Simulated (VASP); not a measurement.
# Ta5AlB2 in VASP: further runs, part 2 of 2

VASP 6.6.1.

## 6. Single point, PBE

This run uses another cell than the first one, of 16.94 Å³/atom.

File INCAR:

```
PREC     = Accurate       # precision mode
ENCUT    = 500            # plane-wave cutoff, eV
EDIFF    = 1E-6           # SCF threshold, eV
ISMEAR   = 0              # smearing method
SIGMA    = 0.2            # smearing width, eV
LREAL    = F              # projectors in reciprocal space
LASPH    = T              # aspherical terms in the spheres
NELM     = 120            # most SCF steps
ALGO     = Normal         # electronic algorithm
ISIF     = 2              # what is computed and relaxed
LWAVE    = F              # write WAVECAR
LCHARG   = F              # write CHGCAR
GGA      = PE             # functional
NBANDS   = 42             # bands
GGA_COMPAT= F
```

File KPOINTS:

```
regular mesh
0
Gamma
  3 3 4
```

File POSCAR:

```
Ta5AlB2
1.0
    6.4465015325      0.0000000000      0.0000000000
    0.0000000000      6.4465015325      0.0000000000
    0.0000000000      0.0000000000      3.2617298928
Ta Al B
5 1 2
Direct
    0.2514871060      0.2514871060      0.5000000000
    0.7485128940      0.7485128940      0.5000000000
    0.7485128940      0.2514871060      0.5000000000
    0.2514871060      0.7485128940      0.5000000000
    0.5000000000      0.5000000000      0.0000000000
    0.0000000000      0.0000000000      0.0000000000
    0.0000000000      0.5000000000      0.5000000000
    0.5000000000      0.0000000000      0.5000000000
```

Potentials or basis: VASP PAW PBE potentials, release 64 (Ta_pv, Al, B).

The run is started by

```bash
> cat potpaw_PBE.64/Ta_pv/POTCAR potpaw_PBE.64/Al/POTCAR potpaw_PBE.64/B/POTCAR > POTCAR
> mpirun -np 1 vasp_std > vasp.out
```

OUTCAR:

```text
PREC = Accurate
   ENCUT = 500
   EDIFF = 1E-6
   ISMEAR = 0
   LREAL = F
   LASPH = T
   NELM = 120
   ISIF = 2
   GGA = PE

 ion  position               nearest neighbor table
   1  0.251  0.251  0.500-   7 2.28   8 2.28   5 2.79   5 2.79   6 2.81   6 2.81   3 3.20   4 3.20
                             4 3.24   3 3.24
   2  0.749  0.749  0.500-   7 2.28   8 2.28   5 2.79   5 2.79   6 2.81   6 2.81   3 3.20   4 3.20
                             4 3.24   3 3.24
   3  0.749  0.251  0.500-   7 2.28   8 2.28   5 2.79   5 2.79   6 2.81   6 2.81   1 3.20   2 3.20
                             1 3.24   2 3.24
   4  0.251  0.749  0.500-   7 2.28   8 2.28   5 2.79   5 2.79   6 2.81   6 2.81   1 3.20   2 3.20
                             1 3.24   2 3.24
[... 607 lines left out ...]
  in kB        1.8604717      1.8604717     -0.1202504      0.0000000      0.0000000     -0.0000000
  external PRESSURE =       1.2002310 kB  Pullay stress =       0.0000000 kB

 VOLUME and BASIS-vectors are now :
 -----------------------------------------------------------------------------
  energy-cutoff  :      500.00
  volume of cell :      135.55
      direct lattice vectors                 reciprocal lattice vectors
     6.446501533  0.000000000  0.000000000     0.155122898  0.000000000  0.000000000
     0.000000000  6.446501533  0.000000000     0.000000000  0.155122898  0.000000000
     0.000000000  0.000000000  3.261729893     0.000000000  0.000000000  0.306585779

 POSITION                                       TOTAL-FORCE (eV/Angst)
 -----------------------------------------------------------------------------------
      1.62121      1.62121      1.63086        -0.007004     -0.007004      0.000000
      4.82529      4.82529      1.63086         0.007004      0.007004      0.000000
      4.82529      1.62121      1.63086         0.007004     -0.007004      0.000000
      1.62121      4.82529      1.63086        -0.007004      0.007004     -0.000000
      3.22325      3.22325      0.00000         0.000000      0.000000      0.000000
      0.00000      0.00000      0.00000         0.000000      0.000000      0.000000
      0.00000      3.22325      1.63086         0.000000      0.000000      0.000000
      3.22325      0.00000      1.63086         0.000000      0.000000      0.000000
 -----------------------------------------------------------------------------------
    total drift:                                0.000000     -0.000000     -0.000000

  FREE ENERGIE OF THE ION-ELECTRON SYSTEM (eV)
  ---------------------------------------------------
  free  energy   TOTEN  =       -72.8003863348 eV

  energy  without entropy=      -72.6912710161  energy(sigma->0) =      -72.74582868
```

OSZICAR:

```text
N       E                     dE             d eps       ncg     rms          rms(c)
DAV:   1     0.560677421162E+03    0.56068E+03   -0.33052E+04   772   0.144E+03
DAV:   2    -0.516736113441E+02   -0.61235E+03   -0.59079E+03   854   0.422E+02
DAV:   3    -0.779576400329E+02   -0.26284E+02   -0.25132E+02   974   0.773E+01
DAV:   4    -0.786351908679E+02   -0.67755E+00   -0.67201E+00   896   0.116E+01
DAV:   5    -0.786589727563E+02   -0.23782E-01   -0.23740E-01   984   0.190E+00    0.318E+01
DAV:   6    -0.733158826269E+02    0.53431E+01   -0.27233E+01   952   0.222E+01    0.141E+01
DAV:   7    -0.728955448556E+02    0.42034E+00   -0.21744E+00   932   0.654E+00    0.639E+00
DAV:   8    -0.728371614032E+02    0.58383E-01   -0.66164E-01   966   0.427E+00    0.169E+00
DAV:   9    -0.728022806452E+02    0.34881E-01   -0.21034E-01  1008   0.255E+00    0.643E-01
DAV:  10    -0.728004233409E+02    0.18573E-02   -0.17059E-02   932   0.585E-01    0.235E-01
DAV:  11    -0.728004190953E+02    0.42456E-05   -0.37642E-03   958   0.279E-01    0.693E-02
DAV:  12    -0.728003893269E+02    0.29768E-04   -0.42251E-04   986   0.111E-01    0.394E-02
DAV:  13    -0.728003873091E+02    0.20178E-05   -0.43358E-05   928   0.367E-02    0.757E-03
DAV:  14    -0.728003863348E+02    0.97425E-06   -0.39444E-06   762   0.951E-03
   1 F= -.72800386E+02 E0= -.72745829E+02  d E =-.109115E+00
```

stdout:

```text
POSCAR found type information on POSCAR TaAlB
 POSCAR found :  3 types and       8 ions
 scaLAPACK will be used
 LDA part: xc-table for (Slater+PW92), standard interpolation
 POSCAR, INCAR and KPOINTS ok, starting setup
 FFT: planning ... GRIDC
 FFT: planning ... GRID_SOFT
 FFT: planning ... GRID
 WAVECAR not read
 entering main loop
```

Wall time 44 s (1 thread of Intel Xeon 8481C, shared host); peak memory 0.24 GiB.

Results:

```
Free energy            : -72.8004 eV
Pressure               : 0.1 GPa
Largest force          : 0.010 eV/Å
Band gap on the k mesh : zero (bands 32 and 33 overlap by 0.84 eV)
```

Forces in eV/Å, atoms in the order of the input:
```
Ta  -0.007 -0.007  0.000
Ta   0.007  0.007  0.000
Ta   0.007 -0.007  0.000
Ta  -0.007  0.007  0.000
Ta   0.000  0.000  0.000
Al   0.000  0.000  0.000
B    0.000  0.000  0.000
B    0.000  0.000  0.000
```

Stress tensor (GPa, compression positive):
```
 0.19  0.00  0.00
 0.00  0.19  0.00
 0.00  0.00 -0.01
```

Caveat: the k points lie up to 0.48 Å⁻¹ apart, too coarse for converged energies and pressures of a metal; spin-orbit coupling is left out, which moves the levels of the heavy elements.

## 7. Single point, PBE

This run uses another cell than the first one, of 15.06 Å³/atom.

File INCAR:

```
PREC = Accurate ; ENCUT = 500
EDIFF = 1E-6 ; ISMEAR = 0
SIGMA = 0.2 ; LREAL = F
LASPH = T ; NELM = 120
ALGO = Normal ; ISIF = 2
LWAVE = F ; LCHARG = F
GGA = PE ; NBANDS = 42
GGA_COMPAT = F
```

File KPOINTS:

```
regular mesh
0
Gamma
  4 4 3
```

File POSCAR:

```
Ta5AlB2
1.0
    4.6251312495      0.0000000000      0.0000000000
    0.0000000000      4.6251312495      0.0000000000
    0.0000000000      0.0000000000      5.6314564803
Ta Al B
5 1 2
Direct
    0.5000000000      0.0000000000      0.2595518625
    0.0000000000      0.5000000000      0.2595518625
    0.5000000000      0.0000000000      0.7404481375
    0.0000000000      0.5000000000      0.7404481375
    0.0000000000      0.0000000000      0.0000000000
    0.5000000000      0.5000000000      0.5000000000
    0.5000000000      0.5000000000      0.0000000000
    0.0000000000      0.0000000000      0.5000000000
```

The run is started by

```bash
> cat potpaw_PBE.64/Ta_pv/POTCAR potpaw_PBE.64/Al/POTCAR potpaw_PBE.64/B/POTCAR > POTCAR
> mpirun -np 1 vasp_std > vasp.out
```

Run time: 53 s. Hardware: 1 thread of Intel Xeon 8481C, shared host; peak memory 0.24 GiB.

It converged, with:

```
Free energy            : -72.8366 eV
Pressure               : 0.5 GPa
Largest force          : 0.027 eV/Å
Band gap on the k mesh : zero (bands 32 and 33 overlap by 0.40 eV)
```

Forces in eV/Å, atoms in the order of the input:
```
Ta   0.000  0.000  0.027
Ta   0.000  0.000  0.027
Ta   0.000  0.000 -0.027
Ta   0.000  0.000 -0.027
Ta   0.000  0.000  0.000
Al   0.000  0.000  0.000
B    0.000  0.000  0.000
B    0.000  0.000  0.000
```

Stress tensor (GPa, compression positive):
```
0.54 0.00 0.00
0.00 0.54 0.00
0.00 0.00 0.27
```

Levels at points of the mesh, in eV from the Fermi level:
| k point | band 28 | band 29 | band 30 | band 31 | band 32 | band 33 | band 34 | band 35 | band 36 | band 37 |
| --- | --- | --- | --- | --- | --- | --- | --- | --- | --- | --- |
| (0.00, 0.00, 0.00) | -1.11 | -0.70 | -0.70 | -0.67 | -0.67 | -0.10 | 0.40 | 2.32 | 2.90 | 3.05 |
| (0.50, 0.00, 0.00) | -1.77 | -1.41 | -1.32 | -1.11 | -0.32 | 0.20 | 0.28 | 1.78 | 1.85 | 2.01 |
| (0.50, 0.50, 0.00) | -1.81 | -1.81 | -1.22 | -0.28 | -0.21 | -0.21 | 0.07 | 0.07 | 1.26 | 1.53 |

Caveat: the k points lie up to 0.37 Å⁻¹ apart; spin-orbit coupling is left out, which moves the levels of the heavy elements.

## 8. Summary

| cell | k mesh | smearing | gap on the mesh (eV) | pressure (GPa) | largest force (eV/Å) |
| --- | --- | --- | --- | --- | --- |
| a = 5.780, b = 5.780, c = 3.547 Å, 8 atoms, atomic positions A | 3 × 3 × 4 | gaussian 0.2 eV | none | 0.5 | 0.07 |
| a = 5.952, b = 5.952, c = 4.285 Å, 8 atoms, atomic positions B | 3 × 3 × 4 | gaussian 0.2 eV | none | 0.4 | 0.02 |
| a = 3.799, b = 3.799, c = 8.263 Å, 8 atoms, atomic positions C | 4 × 4 × 2 | gaussian 0.2 eV | none | 0.5 | 0.03 |
| a = 3.799, b = 3.799, c = 8.263 Å, 8 atoms, atomic positions C | 4 × 4 × 2 | gaussian 0.1 eV | none | 0.5 | 0.01 |
| a = 6.447, b = 6.447, c = 3.262 Å, 8 atoms, atomic positions D | 3 × 3 × 4 | gaussian 0.2 eV | none | 0.1 | 0.01 |
| a = 4.625, b = 4.625, c = 5.631 Å, 8 atoms, atomic positions E | 4 × 4 × 3 | gaussian 0.2 eV | none | 0.5 | 0.03 |

Alike in all rows: task single point; level PBE; potentials or basis VASP PAW PBE potentials, release 64 (Ta_pv, Al, B); no spin polarisation; cutoff (eV) 500.

Caveats: all runs use coarse meshes; spin-orbit coupling is left out, which moves the levels of the heavy elements.

Absolute energies hang on the potentials; compare differences alone.
